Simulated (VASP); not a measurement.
# Zn16Se15 (a cell with a defect) in VASP: single point with PBE

Aim: the single point of Zn16Se15 (a cell with a defect) with PBE.

All numbers are computed with VASP 6.6.1; they aren't measurements. Logs are shortened: lines on timing, memory, paths and dates and some standing lists are left out, and cuts for length are marked.

## 1. The cell of the first run

The cell holds a defect, 31 atoms: a = 9.812 Å, b = 9.812 Å, c = 9.812 Å, α = 109.47°, β = 109.47°, γ = 109.47°.

## 2. Single point, PBE, collinear spin

INCAR

```
ALGO     = Normal         # electronic algorithm
EDIFF    = 1E-6           # SCF threshold, eV
ENCUT    = 400            # plane-wave cutoff, eV
GGA      = PE             # functional
GGA_COMPAT= False        
ISIF     = 2              # what is computed and relaxed
ISMEAR   = 0              # smearing method
ISPIN    = 2              # spin polarisation
LASPH    = True           # aspherical terms in the spheres
LCHARG   = False          # write CHGCAR
LORBIT   = 11             # projections on sites
LREAL    = Auto         
LWAVE    = False          # write WAVECAR
MAGMOM   = 0 0 0 0 0 0.07 0 0 0.07 0.07 0 0 0 0 0.07 0 0.03 0 0.03 0.02 0.03 0 0.03 0 0.03 0.03 0.02 0.03 0 0.03 0 # initial moments
NBANDS   = 166            # bands
NELECT   = 283.0        
NELM     = 200            # most SCF steps
NUPDOWN  = 1.0            # fixed moment
PREC     = Accurate       # precision mode
SIGMA    = 0.01           # smearing width, eV
```

KPOINTS

```
Automatic mesh
0
Gamma
  1 1 1
  0.25 0.25 0.25
```

POSCAR

```
Zn16Se15
1.0
   -5.6648850000      5.6648850000     -5.6648850000
    5.6648850000      5.6648850000      5.6648850000
    5.6648850000     -5.6648850000     -5.6648850000
Zn Se
16 15
Direct
   -0.0136012604     -0.0166470054     -0.0152698083
    0.0148958345      0.2502673131      0.7477359206
   -0.0055066409      0.4938094040      0.4989501315
    0.0059089776      0.7545120374      0.2496101189
    0.2562982369      0.0054464092      0.7511629287
    0.2894566568      0.2503139084      0.4638604140
    0.2536988196      0.5167337547      0.2517159608
    0.2495631939      0.7553785533      0.0050243139
    0.5388037744      0.0814911446      0.5373755904
    0.4609130932      0.2501254592      0.3003804341
    0.5011582628      0.4950486322     -0.0042439077
    0.5018477531      0.7456931665      0.7451493264
    0.7508815859      0.0066116101      0.2550668970
    0.7486450099      0.2502136209      0.0149628554
    0.7053562399      0.4157449370      0.7040334068
    0.7446767720      0.7447518105      0.5000276676
   -0.0007818273      0.0024086491      0.2464081860
    0.0010199343      0.2502984678      0.0000923228
    0.0007408826      0.4980083624      0.7535133314
    0.0005026349      0.7501151662      0.5001065949
    0.2494276633      0.0049738763      0.0015199342
    0.2623287464      0.2501538310      0.7285047647
    0.2469889260      0.4980964239      0.4942738328
    0.2730020286      0.7837295145      0.2722943724
    0.5065375204      0.0024732305      0.7523986133
    0.4950672495      0.4951966515      0.2466471916
    0.5002593120      0.7500603296      0.0000747906
    0.7532896163      0.0021038713      0.5054012311
    0.7275331625      0.2503835505      0.2611666950
    0.7541700413      0.4975060131     -0.0003332254
    0.7393397405      0.7159863368      0.7384296354
```

Potentials or basis: VASP PAW PBE potentials, release 64 (Zn, Se).

Run with:

```sh
cat potpaw_PBE.64/Zn/POTCAR potpaw_PBE.64/Se/POTCAR > POTCAR
mpirun -np 1 vasp_std > vasp.out
```

OUTCAR:

```text
EDIFF = 1E-6
   ENCUT = 400
   GGA = PE
   ISIF = 2
   ISMEAR = 0
   ISPIN = 2
   LASPH = True
   LORBIT = 11
   LREAL = Auto
   NELECT = 283.0
   NELM = 200
   NUPDOWN = 1.0
   PREC = Accurate

 ion  position               nearest neighbor table
   1  0.986  0.983  0.985-  21 2.46  17 2.47  31 2.50  18 2.52
   2  0.015  0.250  0.748-  19 2.46  28 2.46  22 2.50  18 2.52
   3  0.994  0.494  0.499-  29 2.46  19 2.46  23 2.48  20 2.49
   4  0.006  0.755  0.250-  24 2.46  17 2.47  30 2.48  20 2.49
   5  0.256  0.005  0.751-  25 2.46  22 2.47  21 2.48  20 2.49
   6  0.289  0.250  0.464-  23 2.54  17 2.54  10 2.68  22 2.70
[... 23 lines left out ...]
  30  0.754  0.498  1.000-  11 2.46  14 2.46   4 2.48  15 2.56
  31  0.739  0.716  0.738-  12 2.46  16 2.46   1 2.50  15 2.74

  LATTYP: Found a body centered cubic cell.
 ALAT       =    11.3297700000

  Lattice vectors:

 A1 = (  -5.6648850000,   5.6648850000,  -5.6648850000)
 A2 = (   5.6648850000,   5.6648850000,   5.6648850000)
 A3 = (   5.6648850000,  -5.6648850000,  -5.6648850000)

Analysis of symmetry for initial positions (statically):
=====================================================================
 Subroutine PRICEL returns:
 Original cell was already a primitive cell.

 Routine SETGRP: Setting up the symmetry group for a
 body centered cubic supercell.

 Subroutine GETGRP returns: Found  1 space group operations
 (whereof  1 operations were pure point group operations)
 out of a pool of 48 trial point group operations.

The static configuration has the point symmetry C_1 .

Analysis of symmetry for dynamics (positions and initial velocities):
=====================================================================
 Subroutine PRICEL returns:
 Original cell was already a primitive cell.

 Routine SETGRP: Setting up the symmetry group for a
 body centered cubic supercell.

 Subroutine GETGRP returns: Found  1 space group operations
 (whereof  1 operations were pure point group operations)
 out of a pool of 48 trial point group operations.

The dynamic configuration has the point symmetry C_1 .

Analysis of structural, dynamic, and magnetic symmetry:
=====================================================================
 Subroutine PRICEL returns:
 Original cell was already a primitive cell.

 Routine SETGRP: Setting up the symmetry group for a
 body centered cubic supercell.

 Subroutine GETGRP returns: Found  1 space group operations
 (whereof  1 operations were pure point group operations)
 out of a pool of 48 trial point group operations.

The overall configuration has the point symmetry C_1 .

 Subroutine INISYM returns: Found  1 space group operations
 (whereof  1 operations are pure point group operations),
 and found     1 'primitive' translations

----------------------------------------------------------------------------------------

                                     Primitive cell

  volume of cell :     727.1655

  direct lattice vectors                    reciprocal lattice vectors
    -5.664885000  5.664885000 -5.664885000     0.000000000  0.088263045 -0.088263045
     5.664885000  5.664885000  5.664885000     0.088263045  0.088263045  0.000000000
     5.664885000 -5.664885000 -5.664885000     0.088263045  0.000000000 -0.088263045

  length of vectors
     9.811868639  9.811868639  9.811868639     0.124822795  0.124822795  0.124822795

  position of ions in fractional coordinates (direct lattice)
     0.986398740  0.983352995  0.984730192
     0.014895835  0.250267313  0.747735921
     0.994493359  0.493809404  0.498950132
     0.005908978  0.754512037  0.249610119
     0.256298237  0.005446409  0.751162929
     0.289456657  0.250313908  0.463860414
[... 23 lines left out ...]
     0.754170041  0.497506013  0.999666775
     0.739339741  0.715986337  0.738429635

  ion indices of the primitive-cell ions
   primitive index   ion index
                 1           1
                 2           2
                 3           3
                 4           4
                 5           5
                 6           6
[... 23 lines left out ...]
                30          30
                31          31

----------------------------------------------------------------------------------------

 KPOINTS: Automatic mesh

Automatic generation of k-mesh.
 Grid dimensions read from file:
 generate k-points for:    1    1    1

 Generating k-lattice:

  Cartesian coordinates                     Fractional coordinates (reciprocal lattice)
     0.000000000  0.088263045 -0.088263045     1.000000000  0.000000000  0.000000000
     0.088263045  0.088263045  0.000000000     0.000000000  1.000000000  0.000000000
     0.088263045  0.000000000 -0.088263045     0.000000000  0.000000000  1.000000000

  Length of vectors
     0.124822795  0.124822795  0.124822795

  Shift w.r.t. Gamma in fractional coordinates (k-lattice)
     0.250000000  0.250000000  0.250000000

 Subroutine IBZKPT returns following result:
 ===========================================

 Found      1 irreducible k-points:

 Following reciprocal coordinates:
            Coordinates               Weight
  0.250000  0.250000  0.250000      2.000000
   k-points           NKPTS =      1   k-points in BZ     NKDIM =      1   number of bands    NBANDS=    166
   number of dos      NEDOS =    301   number of ions     NIONS =     31
   total plane-waves  NPLWV = 262144
   dimension x,y,z NGX =    64 NGY =   64 NGZ =   64
   dimension x,y,z NGXF=   128 NGYF=  128 NGZF=  128
   ions per type =              16  15
   NGX,Y,Z   is equivalent  to a cutoff of  10.84, 10.84, 10.84 a.u.
   NGXF,Y,Z  is equivalent  to a cutoff of  21.69, 21.69, 21.69 a.u.
 SYSTEM =  unknown system
   PREC   = accura    normal or accurate (medium, high low for compatibility)
   ISTART =      0    job   : 0-new  1-cont  2-samecut
   ICHARG =      2    charge: 1-file 2-atom 10-const
   ISPIN  =      2    spin polarized calculation?
   LNONCOLLINEAR =      F non collinear calculations
   LSORBIT =      F    spin-orbit coupling
   LASPH  =      T    aspherical Exc in radial PAW
   ENCUT  =  400.0 eV  29.40 Ry    5.42 a.u.  16.00 16.00 16.00*2*pi/ulx,y,z
   NELM   =    200;   NELMIN=  2; NELMDL= -5     # of ELM steps
   EDIFF  = 0.1E-05   stopping-criterion for ELM
   LREAL  =      T    real-space projection
   EDIFFG = 0.1E-04   stopping-criterion for IOM
   NSW    =      0    number of steps for IOM
[... 5 lines left out ...]
   TEBEG  =    0.0;   TEEND  =   0.0 temperature during run
   PSTRESS=    0.0 pullay stress
   NELECT =     283.0000    total number of electrons
   NUPDOWN=       1.0000    fix difference up-down
   EMIN   =  10.00;   EMAX   =-10.00  energy-range for DOS
   EFERMI =   0.00;   METHOD = LEGACY
   ISMEAR =     0;   SIGMA  =   0.01  broadening in eV -4-tet -1-fermi 0-gaus
   EFERMI_NEDOS =   21; number of points for ismear=-14 and -15
   IALGO  =     38    algorithm
   IMIX   =      4    mixing-type and parameters
     AMIX     =   0.40;   BMIX     =  1.00
     AMIX_MAG =   1.60;   BMIX_MAG =  1.00
  volume/ion in A,a.u.               =      23.46       158.30
  Fermi-wavevector in a.u.,A,eV,Ry     =   1.195251  2.258697 19.437631  1.428626
  Thomas-Fermi vector in A             =   2.331221
   LORBIT       =     11    0 simple, 1 ext, 2 COOP (PROOUT), +10 PAW based schemes
   GGA     = PE    functional components
   LHFCALC =     F    Hartree Fock is set to
   AEXX    =    0.0000 exact exchange contribution
   IVDW    =     0    specifies the selected vdW correction
   LEPSILON=     F    determine dielectric tensor
   LRPA    =     F    only Hartree local field effects (RPA)
 spin polarized calculation
 Gauss-broadening in eV      SIGMA  =   0.01
  energy-cutoff  :      400.00
  volume of cell :      727.17
 maximum number of plane-waves:     13172
 NGX is ok and might be reduce to    64
   NGX = 31   NGY = 31   NGZ = 31

 number of electron     283.0000086 magnetization       1.0000836

 Free energy of the ion-electron system (eV)
  ---------------------------------------------------
  ext. energy  EPLUGINS =         0.00000000
  ---------------------------------------------------
  free energy    TOTEN  =       -86.07939975 eV

  energy without entropy =      -86.07939975  energy(sigma->0) =      -86.07939975

 E-fermi :   1.1384     XC(G=0):  -9.2494

 val. band max:        2.4869507845   @ k =   0.2500   0.2500   0.2500
 cond. band min:       2.7703086239   @ k =   0.2500   0.2500   0.2500
 fundamental gap:      0.2833578394
 Fermi energy:         2.5622278466

 spin component 1

 k-point     1 :       0.2500    0.2500    0.2500
  band No.  band energies     occupation
      1     -11.3785      1.00000
      2     -11.3767      1.00000
      3     -11.3437      1.00000
      4     -11.2741      1.00000
      5     -10.8793      1.00000
      6     -10.8771      1.00000
[... 145 lines left out ...]
    152       5.0973      0.00000
    153       5.1124      0.00000
 Fermi energy:         1.1384141625

 spin component 2

 k-point     1 :       0.2500    0.2500    0.2500
  band No.  band energies     occupation
      1     -11.3549      1.00000
      2     -11.3531      1.00000
      3     -11.3240      1.00000
      4     -11.2496      1.00000
      5     -10.8508      1.00000
      6     -10.8490      1.00000
[... 145 lines left out ...]
    152       5.1195      0.00000
    153       5.1243      0.00000
 [bands above 153 left out]

------------------------ aborting loop because EDIFF is reached ----------------------------------------

  FORCE on cell =-STRESS in cart. coord.  units (eV):
  Direction    XX          YY          ZZ          XY          YZ          ZX
  --------------------------------------------------------------------------------------
  -------------------------------------------------------------------------------------
  Total        4.7263332      4.7370603      9.2932044     -0.0174003     -0.1979054      0.2879064
  in kB       10.4136179     10.4372531     20.4758901     -0.0383385     -0.4360486      0.6343496
  external PRESSURE =      13.7755870 kB  Pullay stress =       0.0000000 kB

 VOLUME and BASIS-vectors are now :
 -----------------------------------------------------------------------------
  energy-cutoff  :      400.00
  volume of cell :      727.17
      direct lattice vectors                 reciprocal lattice vectors
    -5.664885000  5.664885000 -5.664885000     0.000000000  0.088263045 -0.088263045
     5.664885000  5.664885000  5.664885000     0.088263045  0.088263045  0.000000000
     5.664885000 -5.664885000 -5.664885000     0.088263045  0.000000000 -0.088263045

 POSITION                                       TOTAL-FORCE (eV/Angst)
 -----------------------------------------------------------------------------------
      5.56113      5.58003     -5.59564         0.008606     -0.008682      0.008729
      5.56919     -2.73372     -2.90249         0.001352     -0.005305     -0.012943
     -0.00982      5.60457     -5.66281         0.001601     -0.005559     -0.006586
      5.65476      2.89368      2.82674        -0.003223      0.008142      0.011318
      2.83420     -2.77250     -5.67630         0.005920      0.003681      0.007239
      2.40598      0.43002     -2.84946        -0.026208      0.027006     -0.017992
[... 23 lines left out ...]
      4.20903      1.42760     -7.11697        -0.009374      0.008513      0.015922
      4.05082      4.06114     -4.31541        -0.006074     -0.017813     -0.011553
 -----------------------------------------------------------------------------------
    total drift:                               -0.018132      0.017251     -0.031108

  FREE ENERGIE OF THE ION-ELECTRON SYSTEM (eV)
  ---------------------------------------------------
  free  energy   TOTEN  =       -86.0793997473 eV

  energy  without entropy=      -86.0793997473  energy(sigma->0) =      -86.07939975

 total charge

# of ion       s       p       d       tot
------------------------------------------
    1        0.528   0.424   9.783  10.736
    2        0.528   0.424   9.783  10.736
    3        0.531   0.436   9.784  10.751
    4        0.530   0.434   9.784  10.748
    5        0.530   0.433   9.784  10.748
    6        0.562   0.329   9.760  10.650
[... 23 lines left out ...]
   30        1.440   2.421   0.028   3.890
   31        1.442   2.403   0.025   3.870
--------------------------------------------------
tot         30.220  42.688 156.841 229.749

 magnetization (x)

# of ion       s       p       d       tot
------------------------------------------
    1       -0.000  -0.000   0.000  -0.000
    2       -0.000  -0.000   0.000  -0.000
    3        0.001   0.002   0.001   0.005
    4        0.001   0.002   0.001   0.005
    5        0.001   0.002   0.001   0.005
    6        0.045   0.025   0.004   0.074
[... 23 lines left out ...]
   30        0.003   0.024   0.001   0.028
   31       -0.000  -0.000   0.000  -0.000
--------------------------------------------------
tot          0.219   0.353   0.036   0.608
```

Wall time 8.2 min (1 thread of Intel Xeon 8259CL, shared host); peak memory 0.79 GiB.

Results:

```
Free energy                                           : -86.0794 eV
Largest force                                         : 0.042 eV/Å
Net moment                                            : 1.00 μB per cell
Site moments                                          : Zn -0.00, +0.01, +0.07, +0.08 (each value once); Se +0.03, -0.00, +0.02 (each value once) μB
Valence electrons inside the program's atomic spheres : Zn 10.74, 10.75, 10.65, 10.64, 10.63 (each value once); Se 3.89, 3.87 (each value once)
```

Forces in eV/Å, atoms in the order of the input:
```
Zn   0.009 -0.009  0.009
Zn   0.001 -0.005 -0.013
Zn   0.002 -0.006 -0.007
Zn  -0.003  0.008  0.011
Zn   0.006  0.004  0.007
Zn  -0.026  0.027 -0.018
Zn   0.008 -0.006  0.010
Zn   0.008 -0.002 -0.004
Zn   0.011  0.009  0.012
Zn   0.002 -0.002  0.001
Zn  -0.010 -0.009  0.000
Zn  -0.003 -0.003  0.005
Zn   0.006 -0.001  0.001
Zn  -0.008  0.003 -0.009
Zn  -0.004 -0.009  0.010
Zn   0.003 -0.005  0.006
Se  -0.010 -0.008 -0.003
Se  -0.001 -0.004  0.009
Se  -0.015 -0.004  0.017
Se   0.005  0.020 -0.015
Se   0.005 -0.009 -0.022
Se  -0.009  0.010  0.018
Se   0.001  0.003 -0.005
Se   0.014  0.017 -0.008
Se  -0.001  0.014 -0.001
Se   0.020 -0.009 -0.007
Se  -0.007  0.009 -0.008
Se   0.006  0.006  0.006
Se   0.009 -0.032 -0.003
Se  -0.009  0.009  0.016
Se  -0.006 -0.018 -0.012
```

Caveat: the k points lie up to 0.78 Å⁻¹ apart; the cell carries a net charge on a neutralising background, which shifts energy and pressure; the cell is charged against a uniform background, so pressure and absolute levels hang on convention; the total moment is fixed, so each spin has its own Fermi level and the state may be an excited one.
